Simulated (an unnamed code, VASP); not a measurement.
# BN in VASP and in the unnamed code

```xyz
2
Lattice="0.0000 1.8048 1.7649 1.8048 0.0000 1.7649 1.8048 1.8048 0.0000" Properties=species:S:1:pos:R:3 pbc="T T T"
B     0.0000    0.0000    0.0000
N     0.9024    0.9024    0.8825
```

Change from the starting cell: uniaxial_z strain -2.2%.

Alike in both runs: task single point; functional HSE06; k mesh 8 × 8 × 8; no spin polarisation.

|  | VASP | unnamed code |
| --- | --- | --- |
| version | VASP 6.6.1 | unnamed code |
| potentials or method | VASP PAW PBE potentials, release 64 (B, N) | plane waves, PAW |
| plane-wave cutoff (eV) | 520 | 420 |
| occupations | gaussian, width 0.01 eV | fixed |
| valence electrons in the cell | 8 | 8 |

VASP gave:

- gap on the k mesh at the Fermi level (eV): 5.39
- pressure (GPa): 5.2
- traceless stress, the component that is largest in VASP (GPa): 9.54

Task: Which values does the unnamed code return?

Result: gap on the k mesh at the Fermi level (eV): 5.41; pressure (GPa): 4.6; traceless stress, the component that is largest in VASP (GPa): 9.55.

The unnamed code's warnings: stress exchange threshold loose, stress scf threshold loose.
